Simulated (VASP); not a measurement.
Set up this calculation in VASP 6.6.1, as the native input.

* Task: single point
* Functional: r2SCAN
* Potentials or basis: VASP PAW PBE potentials, release 64 (Ti_sv)
* Cutoff: 520 eV
* k mesh: 20 × 20 × 20
* Occupations: gaussian, width 0.15 eV
* Spin: no spin polarisation
* Dipole correction: no
* Further INCAR settings: ALGO = Normal; EDIFF = 1e-06; NBANDS = 12

The system is Ti.

```
Ti
1.0
    -1.64100    1.64100    1.59997
     1.64100   -1.64100    1.59997
     1.64100    1.64100   -1.59997
Ti
1
Cartesian
  0.0000 0.0000 0.0000
```

This cell differs from its parent crystal: strain +0.000 along x and y, -0.025 along z.

The input as run:

POSCAR

```
Ti
1.0
   -1.6410000000      1.6410000000      1.5999750000
    1.6410000000     -1.6410000000      1.5999750000
    1.6410000000      1.6410000000     -1.5999750000
Ti
1
Direct
    0.0000000000      0.0000000000      0.0000000000
```

INCAR.step1

```
SYSTEM = Ti
PREC     = Accurate       ! precision mode
ENCUT    = 520            ! plane-wave cutoff, eV
ISMEAR   = 0              ! smearing method
SIGMA    = 0.15           ! smearing width, eV
LREAL    = .False.        ! projectors in reciprocal space
LASPH    = .True.         ! aspherical terms in the spheres
NELM     = 100            ! most SCF steps
NBANDS   = 12             ! bands
GGA      = PE             ! functional
ALGO     = Normal         ! electronic algorithm
EDIFF    = 1E-4           ! SCF threshold, eV
LWAVE    = .True.         ! write WAVECAR
LCHARG   = .False.        ! write CHGCAR
```

INCAR.step2

```
SYSTEM = Ti
PREC     = Accurate       ! precision mode
ENCUT    = 520            ! plane-wave cutoff, eV
EDIFF    = 1E-6           ! SCF threshold, eV
ISMEAR   = 0              ! smearing method
SIGMA    = 0.15           ! smearing width, eV
LREAL    = .False.        ! projectors in reciprocal space
LASPH    = .True.         ! aspherical terms in the spheres
NELM     = 100            ! most SCF steps
ALGO     = Normal         ! electronic algorithm
ISIF     = 2              ! what is computed and relaxed
LWAVE    = .False.        ! write WAVECAR
LCHARG   = .False.        ! write CHGCAR
METAGGA  = R2SCAN         ! meta-GGA
LMIXTAU  = .True.       
NBANDS   = 12             ! bands
ISTART   = 1
```

KPOINTS

```
regular mesh
0
Gamma
  20 20 20
  0 0 0
```

Potentials or basis: VASP PAW PBE potentials, release 64 (Ti_sv).

Run with:

```console
$ cat potpaw_PBE.64/Ti_sv/POTCAR > POTCAR
$ cp INCAR.step1 INCAR
$ mpirun -np 1 vasp_std > vasp.out
$ cp INCAR.step2 INCAR
$ mpirun -np 1 vasp_std > vasp.out
```

Results of the run:

```
Pressure               : 0.2 GPa
Band gap on the k mesh : zero (bands 6 and 7 overlap by 1.80 eV)
```

Caveat: the cell differs from its parent crystal (strain +0.000 along x and y, -0.025 along z); the PAW data sets were made with another functional, which shifts forces and pressure a little.

Wall time 5.4 min on 1 thread of AMD EPYC 9R45 96-Core Processor (Zen 5), with other jobs on the host, peak memory 0.22 GiB.
